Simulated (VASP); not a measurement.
# AlRu in VASP: single point with PBE

Aim: the single point of AlRu with PBE.

All numbers are computed with VASP 6.6.1; they aren't measurements. Logs are shortened: lines on timing, memory, paths and dates and some standing lists are left out, and cuts for length are marked.

## 1. The cell of the first run

The cell holds a slab with vacuum, 8 atoms: a = 3.004 Å, b = 4.248 Å, c = 28.062 Å, α = 90.00°, β = 90.00°, γ = 90.00°.

## 2. Single point, PBE

File INCAR:

```
SYSTEM = AlRu
ALGO = Normal ; DIPOL = 0.5 0.5 0.327
EDIFF = 1E-6 ; ENCUT = 400
GGA = PE ; GGA_COMPAT = .False.
IDIPOL = 3 ; ISIF = 2
ISMEAR = 1 ; LASPH = .True.
LCHARG = .True. ; LDIPOL = .True.
LELF = .True. ; LREAL = .False.
LVACPOTAV = .True. ; LVHAR = .True.
LWAVE = .False. ; NBANDS = 44
NELM = 120 ; NELMDL = -8
PREC = Accurate ; SIGMA = 0.1
```

File KPOINTS:

```
k-points
0
Gamma
  12 8 1
  0 0 0
```

File POSCAR:

```
AlRu
1.0
    3.0037824999      0.0000000000      0.0000000000
    0.0000000000      4.2479899697      0.0000000000
    0.0000000000      0.0000000000     28.0620453403
Ru Al
4 4
Direct
    0.0000000000      0.0000000000      0.2138119274
    0.0000000000      0.5000000000      0.2887243452
    0.0000000000      0.0000000000      0.3652845318
    0.0000000000      0.5000000000      0.4431367044
    0.5000000000      0.5000000000      0.2138119274
    0.5000000000      0.0000000000      0.2895632251
    0.5000000000      0.5000000000      0.3634210301
    0.5000000000      0.0000000000      0.4389443356
```

Potentials or basis: VASP PAW PBE potentials, release 64 (Ru_pv, Al).

Run with:

```sh
$ cat potpaw_PBE.64/Ru_pv/POTCAR potpaw_PBE.64/Al/POTCAR > POTCAR
$ mpirun -np 1 vasp_std > vasp.out
```

OUTCAR:

```text
SYSTEM = AlRu
   EDIFF = 1E-6
   ENCUT = 400
   GGA = PE
   ISIF = 2
   ISMEAR = 1
   LASPH = .True.
   LREAL = .False.
   NELM = 120
   NELMDL = -8
   PREC = Accurate

 ion  position               nearest neighbor table
   1  0.000  0.000  0.214-   5 2.60   5 2.60   5 2.60   5 2.60   6 2.60   6 2.60   2 2.99   2 2.99

   2  0.000  0.500  0.289-   7 2.58   7 2.58   5 2.58   5 2.58   6 2.60   6 2.60   6 2.60   6 2.60
                             1 2.99   1 2.99   3 3.02   3 3.02
   3  0.000  0.000  0.365-   8 2.56   8 2.56   7 2.60   7 2.60   7 2.60   7 2.60   6 2.60   6 2.60
                             2 3.02   2 3.02   4 3.05   4 3.05
   4  0.000  0.500  0.443-   8 2.60   8 2.60   8 2.60   8 2.60   7 2.69   7 2.69   3 3.05   3 3.05

   5  0.500  0.500  0.214-   2 2.58   2 2.58   1 2.60   1 2.60   1 2.60   1 2.60   6 3.01   6 3.01

   6  0.500  0.000  0.290-   2 2.60   2 2.60   2 2.60   2 2.60   3 2.60   3 2.60   1 2.60   1 2.60
                             7 2.97   7 2.97   5 3.01   5 3.01
   7  0.500  0.500  0.363-   2 2.58   2 2.58   3 2.60   3 2.60   3 2.60   3 2.60   4 2.69   4 2.69
                             6 2.97   6 2.97   8 3.00   8 3.00
   8  0.500  0.000  0.439-   3 2.56   3 2.56   4 2.60   4 2.60   4 2.60   4 2.60   7 3.00   7 3.00

  LATTYP: Found a simple orthorhombic cell.
 ALAT       =     3.0037824999
 B/A-ratio  =     1.4142135690
 C/A-ratio  =     9.3422361110

  Lattice vectors:

 A1 = (   3.0037824999,   0.0000000000,   0.0000000000)
 A2 = (   0.0000000000,   4.2479899697,   0.0000000000)
 A3 = (   0.0000000000,   0.0000000000,  28.0620453403)

Analysis of symmetry for initial positions (statically):
=====================================================================
 Subroutine PRICEL returns:
 Original cell was already a primitive cell.

 Routine SETGRP: Setting up the symmetry group for a
 simple orthorhombic supercell.

 Subroutine GETGRP returns: Found  4 space group operations
 (whereof  4 operations were pure point group operations)
 out of a pool of  8 trial point group operations.

The static configuration has the point symmetry C_2v.

Analysis of symmetry for dynamics (positions and initial velocities):
=====================================================================
 Subroutine PRICEL returns:
 Original cell was already a primitive cell.

 Routine SETGRP: Setting up the symmetry group for a
 simple orthorhombic supercell.

 Subroutine GETGRP returns: Found  4 space group operations
 (whereof  4 operations were pure point group operations)
 out of a pool of  8 trial point group operations.

The dynamic configuration has the point symmetry C_2v.

 Subroutine INISYM returns: Found  4 space group operations
 (whereof  4 operations are pure point group operations),
 and found     1 'primitive' translations

----------------------------------------------------------------------------------------

                                     Primitive cell

  volume of cell :     358.0728

  direct lattice vectors                    reciprocal lattice vectors
     3.003782500  0.000000000  0.000000000     0.332913585  0.000000000  0.000000000
     0.000000000  4.247989970  0.000000000     0.000000000  0.235405452  0.000000000
     0.000000000  0.000000000 28.062045340     0.000000000  0.000000000  0.035635321

  length of vectors
     3.003782500  4.247989970 28.062045340     0.332913585  0.235405452  0.035635321

  position of ions in fractional coordinates (direct lattice)
     0.000000000  0.000000000  0.213811927
     0.000000000  0.500000000  0.288724345
     0.000000000  0.000000000  0.365284532
     0.000000000  0.500000000  0.443136704
     0.500000000  0.500000000  0.213811927
     0.500000000  0.000000000  0.289563225
     0.500000000  0.500000000  0.363421030
     0.500000000  0.000000000  0.438944336

  ion indices of the primitive-cell ions
   primitive index   ion index
                 1           1
                 2           2
                 3           3
                 4           4
                 5           5
                 6           6
                 7           7
                 8           8

----------------------------------------------------------------------------------------

 KPOINTS: k-points

Automatic generation of k-mesh.
 Grid dimensions read from file:
 generate k-points for:   12    8    1

 Generating k-lattice:

  Cartesian coordinates                     Fractional coordinates (reciprocal lattice)
     0.027742799  0.000000000  0.000000000     0.083333333  0.000000000  0.000000000
     0.000000000  0.029425682  0.000000000     0.000000000  0.125000000  0.000000000
     0.000000000  0.000000000  0.035635321     0.000000000  0.000000000  1.000000000

  Length of vectors
     0.027742799  0.029425682  0.035635321

  Shift w.r.t. Gamma in fractional coordinates (k-lattice)
     0.000000000  0.000000000  0.000000000

 Subroutine IBZKPT returns following result:
 ===========================================

 Found     35 irreducible k-points:

 Following reciprocal coordinates:
            Coordinates               Weight
  0.000000  0.000000  0.000000      1.000000
  0.083333  0.000000  0.000000      2.000000
  0.166667  0.000000  0.000000      2.000000
  0.250000  0.000000  0.000000      2.000000
  0.333333  0.000000  0.000000      2.000000
  0.416667  0.000000  0.000000      2.000000
[... 16 lines left out ...]
  0.083333  0.375000  0.000000      4.000000
  0.166667  0.375000  0.000000      4.000000
 [... further k-points ...]
   k-points           NKPTS =     35   k-points in BZ     NKDIM =     35   number of bands    NBANDS=     44
   number of dos      NEDOS =    301   number of ions     NIONS =      8
   total plane-waves  NPLWV = 107520
   dimension x,y,z NGX =    20 NGY =   28 NGZ =  192
   dimension x,y,z NGXF=    40 NGYF=   56 NGZF=  384
   ions per type =               4   4
   NGX,Y,Z   is equivalent  to a cutoff of  11.07, 10.96, 11.37 a.u.
   NGXF,Y,Z  is equivalent  to a cutoff of  22.14, 21.92, 22.75 a.u.
 SYSTEM =  AlRu
   PREC   = accura    normal or accurate (medium, high low for compatibility)
   ISTART =      0    job   : 0-new  1-cont  2-samecut
   ICHARG =      2    charge: 1-file 2-atom 10-const
   ISPIN  =      1    spin polarized calculation?
   LNONCOLLINEAR =      F non collinear calculations
   LSORBIT =      F    spin-orbit coupling
   LASPH  =      T    aspherical Exc in radial PAW
   ENCUT  =  400.0 eV  29.40 Ry    5.42 a.u.   4.90  6.93 45.76*2*pi/ulx,y,z
   NELM   =    120;   NELMIN=  2; NELMDL= -8     # of ELM steps
   EDIFF  = 0.1E-05   stopping-criterion for ELM
   LREAL  =      F    real-space projection
[... 7 lines left out ...]
   TEBEG  =    0.0;   TEEND  =   0.0 temperature during run
   PSTRESS=    0.0 pullay stress
   NELECT =      68.0000    total number of electrons
   NUPDOWN=      -1.0000    fix difference up-down
   EMIN   =  10.00;   EMAX   =-10.00  energy-range for DOS
   EFERMI =   0.00;   METHOD = LEGACY
   ISMEAR =     1;   SIGMA  =   0.10  broadening in eV -4-tet -1-fermi 0-gaus
   EFERMI_NEDOS =   21; number of points for ismear=-14 and -15
   IALGO  =     38    algorithm
   IMIX   =      4    mixing-type and parameters
     AMIX     =   0.40;   BMIX     =  1.00
     AMIX_MAG =   1.60;   BMIX_MAG =  1.00
  volume/ion in A,a.u.               =      44.76       302.05
  Fermi-wavevector in a.u.,A,eV,Ry     =   0.940995  1.778223 12.047576  0.885472
  Thomas-Fermi vector in A             =   2.068462
   LORBIT       =      0    0 simple, 1 ext, 2 COOP (PROOUT), +10 PAW based schemes
   GGA     = PE    functional components
   LHFCALC =     F    Hartree Fock is set to
   AEXX    =    0.0000 exact exchange contribution
   IVDW    =     0    specifies the selected vdW correction
   LEPSILON=     F    determine dielectric tensor
   LRPA    =     F    only Hartree local field effects (RPA)
 non-spin polarized calculation
 Methfessel and Paxton  Order N= 1 SIGMA  =   0.10
  energy-cutoff  :      400.00
  volume of cell :      358.07
 maximum number of plane-waves:      6608
 NGX is ok and might be reduce to    20
   NGX =  9   NGY = 13   NGZ = 91

 dipolmoment           0.000000      0.000000     -0.001065 electrons x Angstroem

 number of electron      67.9999978 magnetization

 dipolmoment           0.000000      0.000000      0.002785 electrons x Angstroem

 Free energy of the ion-electron system (eV)
  ---------------------------------------------------
  ext. energy  EPLUGINS =         0.00000000
  ---------------------------------------------------
  free energy    TOTEN  =       -53.44264917 eV

  energy without entropy =      -53.43901027  energy(sigma->0) =      -53.44143621

 E-fermi :   0.0177     XC(G=0):  -4.5290

 val. band max:        0.0014154502   @ k =   0.4167   0.2500   0.0000
 cond. band min:       0.0231488003   @ k =   0.0833   0.1250   0.0000
 fundamental gap:      0.0217333501
 Fermi energy:         0.0177133337

 k-point     1 :       0.0000    0.0000    0.0000
  band No.  band energies     occupation
      1     -41.9772      2.00000
      2     -41.9771      2.00000
      3     -41.9005      2.00000
      4     -41.8986      2.00000
      5     -41.8350      2.00000
      6     -41.8188      2.00000
[... 36 lines left out ...]
     43       4.9255      0.00000
     44       5.1395      0.00000

 k-point     2 :       0.0833    0.0000    0.0000
  band No.  band energies     occupation
      1     -41.9759      2.00000
      2     -41.9756      2.00000
      3     -41.8991      2.00000
      4     -41.8974      2.00000
      5     -41.8485      2.00000
      6     -41.8319      2.00000
[... 36 lines left out ...]
     43       5.0428      0.00000
     44       5.3333      0.00000

 k-point     3 :       0.1667    0.0000    0.0000
  band No.  band energies     occupation
      1     -41.9720      2.00000
      2     -41.9716      2.00000
      3     -41.8955      2.00000
      4     -41.8939      2.00000
      5     -41.8850      2.00000
      6     -41.8671      2.00000
[... 976 lines left out ...]
     43       5.3078      0.00000
     44       5.5868      0.00000

 k-point    24 :       0.1667    0.3750    0.0000
  band No.  band energies     occupation
      1     -41.9875      2.00000
      2     -41.9824      2.00000
      3     -41.8974      2.00000
      4     -41.8878      2.00000
      5     -41.8792      2.00000
      6     -41.8712      2.00000
[... 36 lines left out ...]
     43       5.5940      0.00000
     44       5.9499      0.00000

 [... further k-points ...]
[... 5 lines left out ...]
  --------------------------------------------------------------------------------------
  -------------------------------------------------------------------------------------
  Total       -5.1587169     -6.4282403     -1.7331456      0.0000000      0.0000000      0.0000000
  in kB      -23.0824016    -28.7628158     -7.7548669      0.0000000      0.0000000      0.0000000
  external PRESSURE =     -19.8666948 kB  Pullay stress =       0.0000000 kB

 VOLUME and BASIS-vectors are now :
 -----------------------------------------------------------------------------
  energy-cutoff  :      400.00
  volume of cell :      358.07
      direct lattice vectors                 reciprocal lattice vectors
     3.003782500  0.000000000  0.000000000     0.332913585  0.000000000  0.000000000
     0.000000000  4.247989970  0.000000000     0.000000000  0.235405452  0.000000000
     0.000000000  0.000000000 28.062045340     0.000000000  0.000000000  0.035635321

 POSITION                                       TOTAL-FORCE (eV/Angst)
 -----------------------------------------------------------------------------------
      0.00000      0.00000      6.00000         0.000000      0.000000     -0.000723
      0.00000      2.12399      8.10220         0.000000      0.000000      0.248074
      0.00000      0.00000     10.25063         0.000000      0.000000     -0.235120
      0.00000      2.12399     12.43532         0.000000      0.000000     -0.696426
      1.50189      2.12399      6.00000         0.000000      0.000000     -0.031040
      1.50189      0.00000      8.12574         0.000000      0.000000     -0.021529
      1.50189      2.12399     10.19834         0.000000      0.000000      0.473977
      1.50189      0.00000     12.31768         0.000000      0.000000      0.262787
 -----------------------------------------------------------------------------------
    total drift:                               -0.000000      0.000000      0.000167

  FREE ENERGIE OF THE ION-ELECTRON SYSTEM (eV)
  ---------------------------------------------------
  free  energy   TOTEN  =       -53.4426491738 eV

  energy  without entropy=      -53.4390102714  energy(sigma->0) =      -53.44143621

 vacuum level on the upper side and lower side of the slab         4.728         4.688
```

It took 25 min on 1 thread of Oxide Virtual Turin-like, shared host; peak memory 0.46 GiB.

What came out:

* Free energy: -53.4426 eV
* Largest force: 0.696 eV/Å
* Band gap on the k mesh: zero (bands 34 and 35 overlap by 1.49 eV)

Forces on the atoms (eV/Å):
```
Ru   0.000  0.000 -0.001
Ru   0.000  0.000  0.248
Ru   0.000  0.000 -0.235
Ru   0.000  0.000 -0.696
Al   0.000  0.000 -0.031
Al   0.000  0.000 -0.022
Al   0.000  0.000  0.474
Al   0.000  0.000  0.263
```

The gap in the log of VASP goes by the Fermi energy; the results here count the filled bands.